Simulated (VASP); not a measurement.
A run of VASP 6.6.1 is set up as follows.

Contents of INCAR:

```
PREC     = Accurate       # precision mode
ENCUT    = 400            # plane-wave cutoff, eV
EDIFF    = 1E-6           # SCF threshold, eV
ISMEAR   = 0              # smearing method
SIGMA    = 0.04           # smearing width, eV
LREAL    = F              # projectors in reciprocal space
LASPH    = T              # aspherical terms in the spheres
NELM     = 120            # most SCF steps
ALGO     = Normal         # electronic algorithm
ISIF     = 2              # what is computed and relaxed
LWAVE    = F              # write WAVECAR
LCHARG   = F              # write CHGCAR
LDIPOL   = T            
IDIPOL   = 3            
DIPOL    = 0.5 0.5 0.380
GGA      = PS             # functional
IVDW     = 12             # dispersion correction
NBANDS   = 18             # bands
GGA_COMPAT= F            
NELMDL   = -8
```

File KPOINTS:

```
regular mesh
0
Gamma
  12 12 1
```

File POSCAR:

```
TaS2
1.0
    3.2277828047      0.0000000000      0.0000000000
   -1.6138914023      2.7953419068      0.0000000000
    0.0000000000      0.0000000000     24.5200000000
S Ta
2 1
Direct
    0.6666666667      0.3333333333      0.3160428051
    0.6666666667      0.3333333333      0.4446196607
    0.3333333333      0.6666666667      0.3804580309
```

Potentials or basis: VASP PAW PBE potentials, release 64 (S, Ta_pv).

The run is started by

```sh
$ cat potpaw_PBE.64/S/POTCAR potpaw_PBE.64/Ta_pv/POTCAR > POTCAR
$ mpirun -np 1 vasp_std > vasp.out
```

Question: What does it give for the largest force?

Answer: 0.085 eV/Å.

Question: Predict the dispersion energy per atom.

Answer: -0.246 eV.

Forces in eV/Å, atoms in the order of the input:
```
S    0.000  0.000 -0.005
S    0.000  0.000  0.085
Ta   0.000  0.000 -0.080
```

Caveat: the PAW data sets were made with another functional, which shifts forces and pressure a little.

Timing: the PBEsol+D3(BJ) single point behind this (3 atoms in its input) needed 1.7 min of wall time on one MPI rank of AMD EPYC 7R13 (Zen 3). The host was shared, so the time is rough.
